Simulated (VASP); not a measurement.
# Si in VASP: further runs

Runs on Si. Level: PBE+D3(BJ). Tasks: single point.

Program: VASP 6.6.1. These are calculated values, not measurements. Logs are shortened: lines on timing, memory, paths and dates and some standing lists are left out, and cuts for length are marked.

### 1 The cell of the first run

The cell holds a slab with vacuum, 4 atoms: a = 3.848 Å, b = 3.848 Å, c = 18.442 Å, α = 90.00°, β = 90.00°, γ = 120.00°.

### 2 Single point, PBE+D3(BJ) (layers slid over each other, then relaxed in part)

File INCAR:

```
SYSTEM = Si
  PREC = Accurate
  ENCUT = 400
  EDIFF = 1E-6
  ISMEAR = 0
  SIGMA = 0.1
  LREAL = .FALSE.
  LASPH = .TRUE.
  NELM = 120
  ALGO = Normal
  ISIF = 2
  LWAVE = .FALSE.
  LCHARG = .FALSE.
  LDIPOL = .TRUE.
  IDIPOL = 3
  DIPOL = 0.5 0.5 0.346
  GGA = PE
  IVDW = 12
  NBANDS = 16
  GGA_COMPAT = .FALSE.
  NELMDL = -8
```

File KPOINTS:

```
Automatic mesh
0
G
  9 9 1
  0 0 0
```

File POSCAR:

```
Si
1.0
    3.8475254766      0.0000000000      0.0000000000
   -1.9237627383      3.3320548045      0.0000000000
    0.0000000000      0.0000000000     18.4415958146
Si
4
Direct
    0.3333333333      0.6666666667      0.2809965183
    0.6666666667      0.3333333334      0.2440135900
    0.3333333333      1.1666666667      0.4477187809
    0.6666666667      0.8333333334      0.4107452073
```

Potentials or basis: VASP PAW PBE potentials, release 64 (Si).

Command:

```sh
> cat potpaw_PBE.64/Si/POTCAR > POTCAR
> mpirun -np 1 vasp_std > vasp.out
```

OUTCAR:

```text
SYSTEM = Si
   PREC = Accurate
   ENCUT = 400
   EDIFF = 1E-6
   ISMEAR = 0
   LREAL = .FALSE.
   LASPH = .TRUE.
   NELM = 120
   ISIF = 2
   GGA = PE
   IVDW = 12
   NELMDL = -8
 IVDW          = 12

 ion  position               nearest neighbor table
   1  0.333  0.667  0.281-   2 2.32   2 2.32   2 2.32   4 2.64
   2  0.667  0.333  0.244-   1 2.32   1 2.32   1 2.32
   3  0.333  0.167  0.448-   4 2.32   4 2.32   4 2.32
   4  0.667  0.833  0.411-   3 2.32   3 2.32   3 2.32   1 2.64

  LATTYP: Found a hexagonal cell.
 ALAT       =     3.8475254766
 C/A-ratio  =     4.7931055757

  Lattice vectors:

 A1 = (   3.8475254766,   0.0000000000,   0.0000000000)
 A2 = (  -1.9237627383,   3.3320548045,   0.0000000000)
 A3 = (   0.0000000000,   0.0000000000,  18.4415958146)

Analysis of symmetry for initial positions (statically):
=====================================================================
 Subroutine PRICEL returns:
 Original cell was already a primitive cell.

 Routine SETGRP: Setting up the symmetry group for a
 hexagonal supercell.

 Subroutine GETGRP returns: Found  4 space group operations
 (whereof  2 operations were pure point group operations)
 out of a pool of 24 trial point group operations.

The static configuration has the point symmetry C_1h.
 The point group associated with its full space group is C_2h.

Analysis of symmetry for dynamics (positions and initial velocities):
=====================================================================
 Subroutine PRICEL returns:
 Original cell was already a primitive cell.

 Routine SETGRP: Setting up the symmetry group for a
 hexagonal supercell.

 Subroutine GETGRP returns: Found  4 space group operations
 (whereof  2 operations were pure point group operations)
 out of a pool of 24 trial point group operations.

The dynamic configuration has the point symmetry C_1h.
 The point group associated with its full space group is C_2h.

 Subroutine INISYM returns: Found  4 space group operations
 (whereof  2 operations are pure point group operations),
 and found     1 'primitive' translations

----------------------------------------------------------------------------------------

                                     Primitive cell

  volume of cell :     236.4243

  direct lattice vectors                    reciprocal lattice vectors
     3.847525477  0.000000000  0.000000000     0.259907311  0.150057556  0.000000000
    -1.923762738  3.332054804  0.000000000     0.000000000  0.300115112  0.000000000
     0.000000000  0.000000000 18.441595815     0.000000000  0.000000000  0.054225242

  length of vectors
     3.847525477  3.847525477 18.441595815     0.300115112  0.300115112  0.054225242

  position of ions in fractional coordinates (direct lattice)
     0.333333333  0.666666667  0.280996518
     0.666666667  0.333333333  0.244013590
     0.333333333  0.166666667  0.447718781
     0.666666667  0.833333333  0.410745207

  ion indices of the primitive-cell ions
   primitive index   ion index
                 1           1
                 2           2
                 3           3
                 4           4

----------------------------------------------------------------------------------------

 KPOINTS: Automatic mesh

Automatic generation of k-mesh.
 Grid dimensions read from file:
 generate k-points for:    9    9    1

 Generating k-lattice:

  Cartesian coordinates                     Fractional coordinates (reciprocal lattice)
     0.028878590  0.016673062  0.000000000     0.111111111  0.000000000  0.000000000
     0.000000000  0.033346124  0.000000000     0.000000000  0.111111111  0.000000000
     0.000000000  0.000000000  0.054225242     0.000000000  0.000000000  1.000000000

  Length of vectors
     0.033346124  0.033346124  0.054225242

  Shift w.r.t. Gamma in fractional coordinates (k-lattice)
     0.000000000  0.000000000  0.000000000

 Subroutine IBZKPT returns following result:
 ===========================================

 Found     25 irreducible k-points:

 Following reciprocal coordinates:
            Coordinates               Weight
  0.000000  0.000000  0.000000      1.000000
  0.111111 -0.000000  0.000000      2.000000
  0.000000  0.111111  0.000000      4.000000
  0.222222 -0.000000  0.000000      2.000000
  0.000000  0.222222  0.000000      4.000000
  0.333333  0.000000  0.000000      2.000000
[... 16 lines left out ...]
 -0.222222 -0.444444  0.000000      4.000000
  0.444444  0.333333  0.000000      4.000000
   k-points           NKPTS =     25   k-points in BZ     NKDIM =     25   number of bands    NBANDS=     16
   number of dos      NEDOS =    301   number of ions     NIONS =      4
   total plane-waves  NPLWV =  94080
   dimension x,y,z NGX =    28 NGY =   28 NGZ =  120
   dimension x,y,z NGXF=    56 NGYF=   56 NGZF=  240
   ions per type =               4
   NGX,Y,Z   is equivalent  to a cutoff of  12.10, 12.10, 10.82 a.u.
   NGXF,Y,Z  is equivalent  to a cutoff of  24.20, 24.20, 21.64 a.u.
 SYSTEM =  Si
   PREC   = accura    normal or accurate (medium, high low for compatibility)
   ISTART =      0    job   : 0-new  1-cont  2-samecut
   ICHARG =      2    charge: 1-file 2-atom 10-const
   ISPIN  =      1    spin polarized calculation?
   LNONCOLLINEAR =      F non collinear calculations
   LSORBIT =      F    spin-orbit coupling
   LASPH  =      T    aspherical Exc in radial PAW
   ENCUT  =  400.0 eV  29.40 Ry    5.42 a.u.   6.27  6.27 30.07*2*pi/ulx,y,z
   NELM   =    120;   NELMIN=  2; NELMDL= -8     # of ELM steps
   EDIFF  = 0.1E-05   stopping-criterion for ELM
   LREAL  =      F    real-space projection
   EDIFFG = 0.1E-04   stopping-criterion for IOM
   NSW    =      0    number of steps for IOM
   IBRION =     -1    ionic relax: 0-MD 1-quasi-New 2-CG
   NFREE  =      0    steps in history (QN), initial steepest desc. (CG)
   ISIF   =      2    stress and relaxation
   ISYM   =      2    0-nonsym 1-usesym 2-fastsym
   POTIM  = 0.5000    time-step for ionic-motion
   TEBEG  =    0.0;   TEEND  =   0.0 temperature during run
   PSTRESS=    0.0 pullay stress
   NELECT =      16.0000    total number of electrons
   NUPDOWN=      -1.0000    fix difference up-down
   EMIN   =  10.00;   EMAX   =-10.00  energy-range for DOS
   EFERMI =   0.00;   METHOD = LEGACY
   ISMEAR =     0;   SIGMA  =   0.10  broadening in eV -4-tet -1-fermi 0-gaus
   EFERMI_NEDOS =   21; number of points for ismear=-14 and -15
   IALGO  =     38    algorithm
   IMIX   =      4    mixing-type and parameters
     AMIX     =   0.40;   BMIX     =  1.00
     AMIX_MAG =   1.60;   BMIX_MAG =  1.00
  volume/ion in A,a.u.               =      59.11       398.87
  Fermi-wavevector in a.u.,A,eV,Ry     =   0.667141  1.260713  6.055637  0.445077
  Thomas-Fermi vector in A             =   1.741657
   LORBIT       =      0    0 simple, 1 ext, 2 COOP (PROOUT), +10 PAW based schemes
   GGA     = PE    functional components
   LHFCALC =     F    Hartree Fock is set to
   AEXX    =    0.0000 exact exchange contribution
   IVDW    =    12    specifies the selected vdW correction
   LEPSILON=     F    determine dielectric tensor
   LRPA    =     F    only Hartree local field effects (RPA)
 non-spin polarized calculation
 Gauss-broadening in eV      SIGMA  =   0.10
  energy-cutoff  :      400.00
  volume of cell :      236.42
 maximum number of plane-waves:      4311
 NGX is ok and might be reduce to    28

 number of electron      15.9999998 magnetization

 dipolmoment           0.000000      0.000000     -0.000725 electrons x Angstroem

 Free energy of the ion-electron system (eV)
  ---------------------------------------------------
  ext. energy  EPLUGINS =         0.00000000
  ---------------------------------------------------
  free energy    TOTEN  =       -19.42783612 eV

  energy without entropy =      -19.42197594  energy(sigma->0) =      -19.42490603

 E-fermi :  -1.1057     XC(G=0):  -4.0081

 val. band max:       -1.1338448990   @ k =   0.3333   0.2222   0.0000
 cond. band min:      -1.0177828686   @ k =   0.3333   0.3333   0.0000
 fundamental gap:      0.1160620304
 Fermi energy:        -1.1057413207

 k-point     1 :       0.0000    0.0000    0.0000
  band No.  band energies     occupation
      1     -12.6935      2.00000
      2     -11.4989      2.00000
      3      -6.0239      2.00000
      4      -2.6663      2.00000
      5      -2.3651      2.00000
      6      -2.1105      2.00000
[... 8 lines left out ...]
     15       2.5022      0.00000
     16       3.2562      0.00000

 k-point     2 :       0.1111   -0.0000    0.0000
  band No.  band energies     occupation
      1     -12.5482      2.00000
      2     -11.3544      2.00000
      3      -5.9206      2.00000
      4      -3.4206      2.00000
      5      -2.7926      2.00000
      6      -2.6331      2.00000
[... 8 lines left out ...]
     15       2.9785      0.00000
     16       3.4017      0.00000

 k-point     3 :       0.0000    0.1111    0.0000
  band No.  band energies     occupation
      1     -12.5460      2.00000
      2     -11.3558      2.00000
      3      -5.9502      2.00000
      4      -3.3614      2.00000
      5      -2.9668      2.00000
      6      -2.3834      2.00000
[... 8 lines left out ...]
     15       2.8796      0.00000
     16       3.4383      0.00000
[... 362 lines left out ...]
 k-point    23 :      -0.2222   -0.4444    0.0000
  band No.  band energies     occupation
      1     -10.0912      2.00000
      2      -9.2665      2.00000
      3      -8.5504      2.00000
      4      -7.4775      2.00000
      5      -5.3066      2.00000
      6      -4.7819      2.00000
[... 8 lines left out ...]
     15       4.8508      0.00000
     16       5.4811      0.00000

 k-point    24 :       0.4444    0.3333    0.0000
  band No.  band energies     occupation
      1     -10.1487      2.00000
      2      -9.2678      2.00000
      3      -8.2260      2.00000
      4      -7.7824      2.00000
      5      -5.1822      2.00000
      6      -4.8199      2.00000
[... 8 lines left out ...]
     15       4.9329      0.00000
     16       5.0330      0.00000

 [... further k-points ...]

------------------------ aborting loop because EDIFF is reached ----------------------------------------

 vacuum level on the upper side and lower side of the slab       (xc-potential included)        -0.135        -0.124

 Edisp (eV)   -1.03235

 E8    (eV) :    -0.4495

  FORCE on cell =-STRESS in cart. coord.  units (eV):
  Direction    XX          YY          ZZ          XY          YZ          ZX
  --------------------------------------------------------------------------------------
  -------------------------------------------------------------------------------------
  Total      -1.36832    -0.83926    -0.03723    -0.45818    -0.62604    -1.08433
  in kB      -9.27272    -5.68744    -0.25228    -3.10494    -4.24249    -7.34821
  external pressure =       -5.07 kB  Pullay stress =        0.00 kB

 VOLUME and BASIS-vectors are now :
 -----------------------------------------------------------------------------
  energy-cutoff  :      400.00
  volume of cell :      236.42
      direct lattice vectors                 reciprocal lattice vectors
     3.847525477  0.000000000  0.000000000     0.259907311  0.150057556  0.000000000
    -1.923762738  3.332054804  0.000000000     0.000000000  0.300115112  0.000000000
     0.000000000  0.000000000 18.441595815     0.000000000  0.000000000  0.054225242

 POSITION                                       TOTAL-FORCE (eV/Angst)
 -----------------------------------------------------------------------------------
     -0.00000      2.22137      5.18202         0.226902      0.131002     -0.003123
      1.92376      1.11068      4.50000         0.144090      0.083191      0.006566
      0.96188      0.55534      8.25665        -0.144090     -0.083191     -0.006566
      0.96188      2.77671      7.57480        -0.226902     -0.131002      0.003123
 -----------------------------------------------------------------------------------
    total drift:                                0.001449      0.000836     -0.041001

  FREE ENERGIE OF THE ION-ELECTRON SYSTEM (eV)
  ---------------------------------------------------
  free  energy   TOTEN  =       -20.4601860410 eV

  energy  without entropy=      -20.4543258545  energy(sigma->0) =      -20.45725595

 vacuum level on the upper side and lower side of the slab         3.560         3.572
```

Run time: 2.1 min. Hardware: 1 thread of Intel Xeon (Emerald Rapids), shared host; peak memory 0.29 GiB.

Results:

* Free energy: -20.4602 eV
* Largest force: 0.262 eV/Å
* Band gap on the k mesh: zero (bands 8 and 9 overlap by 0.02 eV)
* Dispersion energy per atom: -0.258 eV

Forces in eV/Å, atoms in the order of the input:
```
Si   0.227  0.131 -0.003
Si   0.144  0.083  0.007
Si  -0.144 -0.083 -0.007
Si  -0.227 -0.131  0.003
```

Levels at points of the mesh, in eV from the Fermi level:
```
           k point  band 4  band 5  band 6  band 7  band 8  band 9  band 10  band 11  band 12  band 13
(0.00, 0.00, 0.00)   -1.56   -1.26   -1.00   -0.72   -0.46    1.37     2.01     2.17     2.77     3.13
```

Caveat: the cell differs from its parent crystal (layers slid over each other, then relaxed in part).

### 3 Single point, PBE+D3(BJ) (layers slid over each other, then relaxed in part)

File INCAR:

```
SYSTEM = Si
ALGO     = Normal         ! electronic algorithm
DIPOL    = 0.5 0.5 0.340
EDIFF    = 1E-6           ! SCF threshold, eV
ENCUT    = 400            ! plane-wave cutoff, eV
GGA      = PE             ! functional
GGA_COMPAT= .False.      
IDIPOL   = 3            
ISIF     = 2              ! what is computed and relaxed
ISMEAR   = 0              ! smearing method
IVDW     = 12             ! dispersion correction
LASPH    = .True.         ! aspherical terms in the spheres
LCHARG   = .False.        ! write CHGCAR
LDIPOL   = .True.       
LREAL    = .False.        ! projectors in reciprocal space
LWAVE    = .False.        ! write WAVECAR
NBANDS   = 16             ! bands
NELM     = 120            ! most SCF steps
NELMDL   = -8           
PREC     = Accurate       ! precision mode
SIGMA    = 0.1            ! smearing width, eV
```

File KPOINTS:

```
k-points
0
Gamma
  9 9 1
  0 0 0
```

File POSCAR:

```
Si
1.0
    3.8475254766      0.0000000000      0.0000000000
   -1.9237627383      3.3320548045      0.0000000000
    0.0000000000      0.0000000000     18.4415958146
Si
4
Direct
    0.3333333333      0.6666666667      0.2887135266
    0.6666666667      0.3333333334      0.2440135900
    0.0000000000      1.5000000000      0.4360304120
    0.3333333333      1.1666666667      0.3913327400
```

Potentials or basis: VASP PAW PBE potentials, release 64 (Si).

Command:

```sh
> cat potpaw_PBE.64/Si/POTCAR > POTCAR
> mpirun -np 1 vasp_std > vasp.out
```

OUTCAR:

```text
SYSTEM = Si
   EDIFF = 1E-6
   ENCUT = 400
   GGA = PE
   ISIF = 2
   ISMEAR = 0
   IVDW = 12
   LASPH = .True.
   LREAL = .False.
   NELM = 120
   NELMDL = -8
   PREC = Accurate
 IVDW          = 12

 ion  position               nearest neighbor table
   1  0.333  0.667  0.289-   2 2.37   2 2.37   2 2.37   4 2.70   4 2.70   3 2.94
   2  0.667  0.333  0.244-   1 2.37   1 2.37   1 2.37   4 2.94
   3  0.000  0.500  0.436-   4 2.37   4 2.37   4 2.37   1 2.94
   4  0.333  0.167  0.391-   3 2.37   3 2.37   3 2.37   1 2.70   1 2.70   2 2.94

  LATTYP: Found a hexagonal cell.
 ALAT       =     3.8475254766
 C/A-ratio  =     4.7931055757

  Lattice vectors:

 A1 = (   3.8475254766,   0.0000000000,   0.0000000000)
 A2 = (  -1.9237627383,   3.3320548045,   0.0000000000)
 A3 = (   0.0000000000,   0.0000000000,  18.4415958146)

Analysis of symmetry for initial positions (statically):
=====================================================================
 Subroutine PRICEL returns:
 Original cell was already a primitive cell.

 Routine SETGRP: Setting up the symmetry group for a
 hexagonal supercell.

 Subroutine GETGRP returns: Found  4 space group operations
[... 184 lines left out ...]
      1     -13.2768      2.00000
      2     -11.1382      2.00000
      3      -6.1864      2.00000
      4      -2.8721      2.00000
      5      -2.3496      2.00000
      6      -2.2648      2.00000
[... 433 lines left out ...]
      3      -8.7648      2.00000
      4      -7.3399      2.00000
      5      -5.6869      2.00000
      6      -4.5627      2.00000
[... 8 lines left out ...]
     15       4.8611      0.00000
     16       5.4059      0.00000

 [... further k-points ...]

------------------------ aborting loop because EDIFF is reached ----------------------------------------

 vacuum level on the upper side and lower side of the slab       (xc-potential included)        -0.101        -0.099

 Edisp (eV)   -1.03338

 E8    (eV) :    -0.4512

  FORCE on cell =-STRESS in cart. coord.  units (eV):
  Direction    XX          YY          ZZ          XY          YZ          ZX
  --------------------------------------------------------------------------------------
  -------------------------------------------------------------------------------------
  Total      -1.48847    -1.71490    -0.04603     0.19610     0.65537     1.13514
  in kB     -10.08693   -11.62140    -0.31194     1.32889     4.44126     7.69249
  external pressure =       -7.34 kB  Pullay stress =        0.00 kB

 VOLUME and BASIS-vectors are now :
 -----------------------------------------------------------------------------
  energy-cutoff  :      400.00
  volume of cell :      236.42
      direct lattice vectors                 reciprocal lattice vectors
     3.847525477  0.000000000  0.000000000     0.259907311  0.150057556  0.000000000
    -1.923762738  3.332054804  0.000000000     0.000000000  0.300115112  0.000000000
     0.000000000  0.000000000 18.441595815     0.000000000  0.000000000  0.054225242

 POSITION                                       TOTAL-FORCE (eV/Angst)
 -----------------------------------------------------------------------------------
     -0.00000      2.22137      5.32434        -0.335841     -0.193898     -0.001128
      1.92376      1.11068      4.50000        -0.141005     -0.081409      0.007743
     -0.96188      1.66603      8.04110         0.141005      0.081409     -0.007743
      0.96188      0.55534      7.21680         0.335841      0.193898      0.001128
 -----------------------------------------------------------------------------------
    total drift:                               -0.000129     -0.000075     -0.009904

  FREE ENERGIE OF THE ION-ELECTRON SYSTEM (eV)
  ---------------------------------------------------
  free  energy   TOTEN  =       -20.5276799586 eV

  energy  without entropy=      -20.5224095124  energy(sigma->0) =      -20.52504474

 vacuum level on the upper side and lower side of the slab         3.581         3.585
```

OSZICAR:

```text
N       E                     dE             d eps       ncg     rms          rms(c)
DAV:   1     0.536396356581E+02    0.53640E+02   -0.42131E+03   800   0.572E+02
DAV:   2    -0.155418833415E+02   -0.69182E+02   -0.62226E+02  1112   0.115E+02
DAV:   3    -0.197811523700E+02   -0.42393E+01   -0.41788E+01  1104   0.295E+01
[... 16 lines left out ...]
DAV:  20    -0.194942517791E+02   -0.24761E-04   -0.74792E-07   984   0.248E-03    0.122E-03
DAV:  21    -0.194942912378E+02   -0.39459E-04   -0.34720E-06   976   0.392E-03    0.587E-04
DAV:  22    -0.194942983516E+02   -0.71137E-05   -0.53322E-07   864   0.154E-03    0.212E-04
DAV:  23    -0.194943008856E+02   -0.25340E-05   -0.10862E-07   912   0.751E-04    0.988E-05
DAV:  24    -0.194943012890E+02   -0.40337E-06   -0.32697E-08   864   0.386E-04
   1 F= -.20527680E+02 E0= -.20525045E+02  d E =-.527045E-02
```

It took 3.4 min on 1 thread of Intel Xeon 8481C, shared host; peak memory 0.29 GiB.

Results:

```
Free energy                : -20.5277 eV
Largest force              : 0.388 eV/Å
Band gap on the k mesh     : zero (bands 8 and 9 overlap by 0.51 eV)
Dispersion energy per atom : -0.258 eV
```

Forces in eV/Å, atoms in the order of the input:
```
Si  -0.336 -0.194 -0.001
Si  -0.141 -0.081  0.008
Si   0.141  0.081 -0.008
Si   0.336  0.194  0.001
```

Levels at points of the mesh, in eV from the Fermi level:
| k point | band 5 | band 6 | band 7 | band 8 | band 9 | band 10 | band 11 | band 12 |
| --- | --- | --- | --- | --- | --- | --- | --- | --- |
| (0.00, 0.00, 0.00) | -1.16 | -1.08 | -0.61 | -0.24 | 1.41 | 2.06 | 2.46 | 2.86 |

Caveat: the cell differs from its parent crystal (layers slid over each other, then relaxed in part).

The gap in the log of VASP goes by the Fermi energy; the results here count the filled bands.